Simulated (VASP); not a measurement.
# P in VASP: further runs

P is run at these levels: PBE; tasks: single point.

Program: VASP 6.6.1. These are calculated values, not measurements. Logs are shortened: lines on timing, memory, paths and dates and some standing lists are left out, and cuts for length are marked.

### Step 1. The cell of the first run

The cell holds a slab with vacuum, 4 atoms: a = 4.627 Å, b = 3.292 Å, c = 27.820 Å, α = 90.00°, β = 90.00°, γ = 90.00°.

### Step 2. Single point, PBE, non-collinear spin, zero start, spin-orbit coupling

Input file INCAR:

```
SYSTEM = P
ALGO = Normal ; DIPOL = 0.5 0.5 0.341
EDIFF = 1E-6 ; ENCUT = 400
GGA = PE ; GGA_COMPAT = .False.
IDIPOL = 3 ; ISIF = 2
ISMEAR = 0 ; LASPH = .True.
LCHARG = .False. ; LDIPOL = .True.
LORBIT = 11 ; LORBMOM = .True.
LREAL = .False. ; LSORBIT = .True.
LWAVE = .False. ; MAGMOM = 0 0 0 0 0 0 0 0 0 0 0 0
NBANDS = 34 ; NELM = 200
NELMDL = -8 ; PREC = Accurate
SIGMA = 0.01
```

Input file KPOINTS:

```
k-points
0
Gamma
  4 6 1
  0 0 0
```

Input file POSCAR:

```
P
1.0
    4.6274954316      0.0000000000      0.0000000000
    0.0000000000      3.2918635005      0.0000000000
    0.0000000000      0.0000000000     27.8195791164
P
4
Direct
    0.0912379300      0.0000000000      0.3789328423
    0.4087620700      0.5000000000      0.3789328423
    0.5912379300      0.5000000000      0.3040393882
    0.9087620700      0.0000000000      0.3040393882
```

Potentials or basis: VASP PAW PBE potentials, release 64 (P).

Launch:

```console
cat potpaw_PBE.64/P/POTCAR > POTCAR
mpirun -np 1 vasp_ncl > vasp.out
```

OUTCAR:

```text
SYSTEM = P
   EDIFF = 1E-6
   ENCUT = 400
   GGA = PE
   ISIF = 2
   ISMEAR = 0
   LASPH = .True.
   LORBIT = 11
   LREAL = .False.
   LSORBIT = .True.
   NELM = 200
   NELMDL = -8
   PREC = Accurate

 ion  position               nearest neighbor table
   1  0.091  0.000  0.379-   2 2.21   2 2.21   4 2.25
   2  0.409  0.500  0.379-   1 2.21   1 2.21   3 2.25
   3  0.591  0.500  0.304-   4 2.21   4 2.21   2 2.25
   4  0.909  0.000  0.304-   3 2.21   3 2.21   1 2.25

  LATTYP: Found a simple orthorhombic cell.
 ALAT       =     3.2918635005
 B/A-ratio  =     1.4057373372
 C/A-ratio  =     8.4510123558

  Lattice vectors:

 A1 = (   0.0000000000,  -3.2918635005,   0.0000000000)
 A2 = (   4.6274954316,   0.0000000000,   0.0000000000)
 A3 = (   0.0000000000,   0.0000000000,  27.8195791164)

Analysis of symmetry for initial positions (statically):
=====================================================================
 Subroutine PRICEL returns:
 Original cell was already a primitive cell.

 Routine SETGRP: Setting up the symmetry group for a
 simple orthorhombic supercell.

 Subroutine GETGRP returns: Found  8 space group operations
 (whereof  2 operations were pure point group operations)
 out of a pool of  8 trial point group operations.

The static configuration has the point symmetry C_1h.
 The point group associated with its full space group is D_2h.

Analysis of symmetry for dynamics (positions and initial velocities):
=====================================================================
 Subroutine PRICEL returns:
 Original cell was already a primitive cell.

 Routine SETGRP: Setting up the symmetry group for a
 simple orthorhombic supercell.

 Subroutine GETGRP returns: Found  8 space group operations
 (whereof  2 operations were pure point group operations)
 out of a pool of  8 trial point group operations.

The dynamic configuration has the point symmetry C_1h.
 The point group associated with its full space group is D_2h.

Analysis of structural, dynamic, and magnetic symmetry:
=====================================================================
 Subroutine PRICEL returns:
 Original cell was already a primitive cell.

 Routine SETGRP: Setting up the symmetry group for a
 simple orthorhombic supercell.

 Subroutine GETGRP returns: Found  8 space group operations
 (whereof  2 operations were pure point group operations)
 out of a pool of  8 trial point group operations.

The overall configuration has the point symmetry C_1h.
 The point group associated with its full space group is D_2h.

 Subroutine INISYM returns: Found  8 space group operations
 (whereof  2 operations are pure point group operations),
 and found     1 'primitive' translations

----------------------------------------------------------------------------------------

                                     Primitive cell

  volume of cell :     423.7780

  direct lattice vectors                    reciprocal lattice vectors
     4.627495432  0.000000000  0.000000000     0.216099619  0.000000000  0.000000000
     0.000000000  3.291863500  0.000000000     0.000000000  0.303779303  0.000000000
     0.000000000  0.000000000 27.819579116     0.000000000  0.000000000  0.035945907

  length of vectors
     4.627495432  3.291863500 27.819579116     0.216099619  0.303779303  0.035945907

  position of ions in fractional coordinates (direct lattice)
     0.091237930  0.000000000  0.378932842
     0.408762070  0.500000000  0.378932842
     0.591237930  0.500000000  0.304039388
     0.908762070  0.000000000  0.304039388

  ion indices of the primitive-cell ions
   primitive index   ion index
                 1           1
                 2           2
                 3           3
                 4           4

----------------------------------------------------------------------------------------

 KPOINTS: k-points

Automatic generation of k-mesh.
 Grid dimensions read from file:
 generate k-points for:    4    6    1

 Generating k-lattice:

  Cartesian coordinates                     Fractional coordinates (reciprocal lattice)
     0.054024905  0.000000000  0.000000000     0.250000000  0.000000000  0.000000000
     0.000000000  0.050629884  0.000000000     0.000000000  0.166666667  0.000000000
     0.000000000  0.000000000  0.035945907     0.000000000  0.000000000  1.000000000

  Length of vectors
     0.054024905  0.050629884  0.035945907

  Shift w.r.t. Gamma in fractional coordinates (k-lattice)
     0.000000000  0.000000000  0.000000000

 Subroutine IBZKPT returns following result:
 ===========================================
[... 52 lines left out ...]
   IALGO  =     38    algorithm
   IMIX   =      4    mixing-type and parameters
     AMIX     =   0.40;   BMIX     =  1.00
     AMIX_MAG =   1.60;   BMIX_MAG =  1.00
  volume/ion in A,a.u.               =     105.94       714.95
  Fermi-wavevector in a.u.,A,eV,Ry     =   0.591614  1.117989  4.762142  0.350008
  Thomas-Fermi vector in A             =   1.640111
   LORBIT       =     11    0 simple, 1 ext, 2 COOP (PROOUT), +10 PAW based schemes
   GGA     = PE    functional components
   LHFCALC =     F    Hartree Fock is set to
   AEXX    =    0.0000 exact exchange contribution
   IVDW    =     0    specifies the selected vdW correction
   LEPSILON=     F    determine dielectric tensor
   LRPA    =     F    only Hartree local field effects (RPA)
 Gauss-broadening in eV      SIGMA  =   0.01
  energy-cutoff  :      400.00
  volume of cell :      423.78
 maximum number of plane-waves:     15470
   NGX = 15   NGY = 11   NGZ = 91

 number of electron      20.0000000 magnetization       0.0000000      0.0000000      0.0000000

 number of electron      20.0000004 magnetization      -0.0000000     -0.0000000     -0.0000000

 dipolmoment           0.000000      0.000000     -0.000061 electrons x Angstroem

 number of electron      20.0000004 magnetization       0.0000000     -0.0000000     -0.0000000

 number of electron      20.0000004 magnetization       0.0000000     -0.0000000      0.0000000

 dipolmoment           0.000000      0.000000      0.000006 electrons x Angstroem

 Free energy of the ion-electron system (eV)
  ---------------------------------------------------
  ext. energy  EPLUGINS =         0.00000000
  ---------------------------------------------------
  free energy    TOTEN  =       -21.44703558 eV

  energy without entropy =      -21.44703558  energy(sigma->0) =      -21.44703558

 E-fermi :  -2.9786     XC(G=0):  -2.1943

 val. band max:       -3.0314136203   @ k =   0.0000   0.0000   0.0000
 cond. band min:      -2.1026947653   @ k =   0.0000   0.0000   0.0000
 fundamental gap:      0.9287188550
 Fermi energy:        -2.9786060283

 k-point     1 :       0.0000    0.0000    0.0000
  band No.  band energies     occupation
      1     -18.1026      1.00000
      2     -18.1026      1.00000
      3     -15.6280      1.00000
      4     -15.6280      1.00000
      5     -12.2725      1.00000
      6     -12.2725      1.00000
[... 409 lines left out ...]
     31       2.2327      0.00000
     32       2.2327      0.00000
 [bands above 32 left out]

------------------------ aborting loop because EDIFF is reached ----------------------------------------

 vacuum level on the upper side and lower side of the slab       (xc-potential included)         0.001         0.001

  FORCE on cell =-STRESS in cart. coord.  units (eV):
  Direction    XX          YY          ZZ          XY          YZ          ZX
  --------------------------------------------------------------------------------------
  -------------------------------------------------------------------------------------
  Total        0.7004819      0.6891975      0.3152495      0.0000000      0.0000000     -0.0000000
  in kB        2.6483119      2.6056490      1.1918638      0.0000000      0.0000000     -0.0000000
  external PRESSURE =       2.1486082 kB  Pullay stress =       0.0000000 kB

 VOLUME and BASIS-vectors are now :
 -----------------------------------------------------------------------------
  energy-cutoff  :      400.00
  volume of cell :      423.78
      direct lattice vectors                 reciprocal lattice vectors
     4.627495432  0.000000000  0.000000000     0.216099619  0.000000000  0.000000000
     0.000000000  3.291863500  0.000000000     0.000000000  0.303779303  0.000000000
     0.000000000  0.000000000 27.819579116     0.000000000  0.000000000  0.035945907

 POSITION                                       TOTAL-FORCE (eV/Angst)
 -----------------------------------------------------------------------------------
      0.42220      0.00000     10.54175        -0.206404     -0.000000      0.077564
      1.89154      1.64593     10.54175         0.206404      0.000000      0.077564
      2.73595      1.64593      8.45825        -0.206404     -0.000000     -0.077564
      4.20529      0.00000      8.45825         0.206404      0.000000     -0.077564
 -----------------------------------------------------------------------------------
    total drift:                                0.000000     -0.000000      0.000070

  FREE ENERGIE OF THE ION-ELECTRON SYSTEM (eV)
  ---------------------------------------------------
  free  energy   TOTEN  =       -21.4470355834 eV

  energy  without entropy=      -21.4470355834  energy(sigma->0) =      -21.44703558

 vacuum level on the upper side and lower side of the slab         1.987         1.987

 orbital moment (x)

 # of ion     p       tot
 --------------------------------
  1        -0.000  -0.000
  2         0.000   0.000
  3         0.000   0.000
  4         0.000   0.000
 --------------------------------
            0.000   0.000

 orbital moment (y)

 # of ion     p       tot
 --------------------------------
  1        -0.000  -0.000
  2         0.000   0.000
  3         0.000   0.000
  4        -0.000  -0.000
 --------------------------------
            0.000   0.000

 orbital moment (z)

 # of ion     p       tot
 --------------------------------
  1         0.000   0.000
  2         0.000   0.000
  3         0.000   0.000
  4         0.000   0.000
 --------------------------------
            0.000   0.000

 Spin-Orbit-Coupling matrix elements

 Ion:    1  E_soc:     -0.0008376
 l=   1
     0.0000000    -0.0001406    -0.0001289
    -0.0001406     0.0000000    -0.0001493
    -0.0001289    -0.0001493     0.0000000
 l=   2
     0.0000000     0.0000000     0.0000000     0.0000000     0.0000000
     0.0000000     0.0000000     0.0000000     0.0000000     0.0000000
     0.0000000     0.0000000     0.0000000     0.0000000     0.0000000
     0.0000000     0.0000000     0.0000000     0.0000000     0.0000000
     0.0000000     0.0000000     0.0000000     0.0000000     0.0000000
 l=   3
     0.0000000     0.0000000     0.0000000     0.0000000     0.0000000     0.0000000     0.0000000
     0.0000000     0.0000000     0.0000000     0.0000000     0.0000000     0.0000000     0.0000000
     0.0000000     0.0000000     0.0000000     0.0000000     0.0000000     0.0000000     0.0000000
     0.0000000     0.0000000     0.0000000     0.0000000     0.0000000     0.0000000     0.0000000
[... 49 lines left out ...]
 l=   2
     0.0000000     0.0000000     0.0000000     0.0000000     0.0000000
     0.0000000     0.0000000     0.0000000     0.0000000     0.0000000
     0.0000000     0.0000000     0.0000000     0.0000000     0.0000000
     0.0000000     0.0000000     0.0000000     0.0000000     0.0000000
     0.0000000     0.0000000     0.0000000     0.0000000     0.0000000
 l=   3
     0.0000000     0.0000000     0.0000000     0.0000000     0.0000000     0.0000000     0.0000000
     0.0000000     0.0000000     0.0000000     0.0000000     0.0000000     0.0000000     0.0000000
     0.0000000     0.0000000     0.0000000     0.0000000     0.0000000     0.0000000     0.0000000
     0.0000000     0.0000000     0.0000000     0.0000000     0.0000000     0.0000000     0.0000000
     0.0000000     0.0000000     0.0000000     0.0000000     0.0000000     0.0000000     0.0000000
     0.0000000     0.0000000     0.0000000     0.0000000     0.0000000     0.0000000     0.0000000
     0.0000000     0.0000000     0.0000000     0.0000000     0.0000000     0.0000000     0.0000000

 total charge

# of ion       s       p       d       tot
------------------------------------------
    1        1.077   1.392   0.000   2.469
    2        1.077   1.392   0.000   2.469
    3        1.077   1.392   0.000   2.469
    4        1.077   1.392   0.000   2.469
--------------------------------------------------
tot          4.309   5.569   0.000   9.878

 magnetization (x)

# of ion       s       p       d       tot
------------------------------------------
    1        0.000   0.000   0.000   0.000
    2        0.000   0.000   0.000   0.000
    3        0.000   0.000   0.000   0.000
    4        0.000   0.000   0.000   0.000
--------------------------------------------------
tot          0.000   0.000   0.000   0.000

 magnetization (y)

# of ion       s       p       d       tot
------------------------------------------
    1        0.000   0.000   0.000   0.000
    2       -0.000  -0.000   0.000  -0.000
    3       -0.000  -0.000   0.000  -0.000
    4        0.000   0.000   0.000   0.000
--------------------------------------------------
tot          0.000   0.000   0.000   0.000

 magnetization (z)

# of ion       s       p       d       tot
------------------------------------------
    1       -0.000   0.000   0.000  -0.000
    2        0.000   0.000   0.000   0.000
    3       -0.000   0.000   0.000  -0.000
    4        0.000   0.000   0.000   0.000
--------------------------------------------------
tot          0.000   0.000   0.000   0.000
```

It took 9.4 min on 1 thread of Intel Xeon 8259CL, shared host; peak memory 0.9 GiB.

Results:

```yaml
Free_energy: -21.4470 eV
Largest_force: 0.220 eV/Å
Net_moment: 0.00 μB per cell
Valence_electrons_inside_the_program's_atomic_spheres: P 2.47
```

Forces on the atoms (eV/Å):
```
P   -0.206  0.000  0.078
P    0.206  0.000  0.078
P   -0.206  0.000 -0.078
P    0.206  0.000 -0.078
```

Moments on the atoms (μB; x, y, z):
```
P   0.00 0.00 0.00
P   0.00 0.00 0.00
P   0.00 0.00 0.00
P   0.00 0.00 0.00
```

### Step 3. Single point, PBE

Input file INCAR:

```
PREC = Accurate
ENCUT = 400
EDIFF = 1E-6
ISMEAR = 0
SIGMA = 0.01
LREAL = False
LASPH = True
NELM = 120
ALGO = Normal
ISIF = 2
LWAVE = False
LCHARG = False
LDIPOL = True
IDIPOL = 3
DIPOL = 0.5 0.5 0.341
GGA = PE
NBANDS = 18
GGA_COMPAT = False
NELMDL = -8
```

Input file KPOINTS:

```
regular mesh
0
Gamma
  4 6 1
```

POSCAR is that of step 2.

Potentials or basis: VASP PAW PBE potentials, release 64 (P).

Launch:

```console
cat potpaw_PBE.64/P/POTCAR > POTCAR
mpirun -np 1 vasp_std > vasp.out
```

Run time: 2.3 min. Hardware: 1 thread of Intel Xeon 8481C, shared host; peak memory 0.37 GiB.

It converged, with:

- Free energy: -21.4454 eV
- Largest force: 0.220 eV/Å
- Band gap on the k mesh: 0.93 eV

Forces on the atoms (eV/Å):
```
P   -0.206  0.000  0.077
P    0.206  0.000  0.077
P   -0.206  0.000 -0.077
P    0.206  0.000 -0.077
```

Levels at points of the mesh, in eV from the valence-band top:
| k point | band 8 | band 9 | band 10 | band 11 | band 12 | band 13 |
| --- | --- | --- | --- | --- | --- | --- |
| (0.00, 0.00, 0.00) | -1.85 | -1.64 | 0.00 | 0.93 | 1.56 | 2.63 |
| (0.50, 0.00, 0.00) | -2.64 | -1.35 | -1.35 | 2.07 | 2.07 | 3.70 |
| (0.00, 0.50, 0.00) | -2.74 | -1.97 | -1.97 | 1.23 | 1.23 | 2.24 |
| (0.50, 0.50, 0.00) | -4.57 | -1.10 | -1.10 | 2.36 | 2.36 | 3.81 |
